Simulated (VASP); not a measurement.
A run of VASP 6.6.1 is set up as follows.

INCAR

```
PREC = Accurate
ENCUT = 500
EDIFF = 1E-6
ISMEAR = 0
SIGMA = 0.01
LREAL = False
LASPH = True
NELM = 120
ALGO = Normal
ISIF = 2
LWAVE = False
LCHARG = False
GGA = PS
NBANDS = 19
GGA_COMPAT = False
```

File KPOINTS:

```
Automatic mesh
0
Gamma
  6 6 6
```

The input POSCAR:

```
K2S
1.0
    0.0000000000      3.7069394613      3.7069394613
    3.7069394613      0.0000000000      3.7069394613
    3.7069394613      3.7069394613      0.0000000000
K S
2 1
Direct
    0.2500000000      0.2500000000      0.2500000000
    0.7500000000      0.7500000000      0.7500000000
    0.0000000000      0.0000000000      0.0000000000
```

Potentials or basis: VASP PAW PBE potentials, release 64 (K_sv, S).

The run is started by

```console
$ cat potpaw_PBE.64/K_sv/POTCAR potpaw_PBE.64/S/POTCAR > POTCAR
$ mpirun -np 1 vasp_std > vasp.out
```

Estimate the pressure.

-0.5 GPa.

Estimate the band gap on the k mesh.

2.27 eV (least direct gap 2.47 eV).

Caveat: the PAW data sets were made with another functional, which shifts forces and pressure a little. A k mesh can miss the band edges.

Time and hardware: the PBEsol single point behind this (3 atoms in its input) took 52 s on one MPI rank of Intel Xeon Platinum 8259CL (Skylake/Cascade Lake). The host was shared with other jobs, which can slow a run.
